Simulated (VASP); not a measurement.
Input of a VASP 6.6.1 run:

Contents of INCAR:

```
ALGO = Normal ; EDIFF = 1E-7
EDIFFG = -0.03 ; ENCUT = 500
GGA = CA ; GGA_COMPAT = False
IBRION = 2 ; ISIF = 3
ISMEAR = -1 ; LASPH = True
LCHARG = False ; LREAL = False
LWAVE = False ; NELM = 120
NELMIN = 4 ; NSW = 80
PREC = Accurate ; SIGMA = 0.05
```

File KPOINTS:

```
k-points
0
Gamma
  5 5 5
```

Contents of POSCAR:

```
Ti3Sn
1.0
    4.5400000000      0.0000000000      0.0000000000
    0.0000000000      4.5400000000      0.0000000000
    0.0000000000      0.0000000000      4.5400000000
Sn Ti
1 3
Direct
    0.0000000000      0.0000000000      0.0000000000
    0.5000000000      0.0000000000      0.0000000000
    0.0000000000      0.0000000000      0.5000000000
    0.0000000000      0.5000000000      0.0000000000
```

Potentials or basis: VASP PAW LDA potentials, release 64 (Sn_d, Ti_sv).

Command:

```console
$ cat potpaw_LDA.64/Sn_d/POTCAR potpaw_LDA.64/Ti_sv/POTCAR > POTCAR
$ mpirun -np 1 vasp_std > vasp.out
```

(1) Estimate the space group after relaxing (to 0.1 Å).

(2) Predict the relaxed cell.

(3) Predict the band gap on the k mesh.

Answers

(1) Pm-3m (No. 221).

(2) a = 5.057 Å, b = 5.057 Å, c = 5.057 Å, α = 90.00°, β = 90.00°, γ = 90.00°.

(3) zero (bands 25 and 26 overlap by 0.62 eV).

Caveat: spin-orbit coupling is left out, which moves the levels of the heavy elements.

Timing: the LDA cell relaxation behind this (4 atoms in its input) took 1.8 min of wall time on one MPI rank of Intel Xeon 8481C. The host was shared with other jobs, which can slow a run.
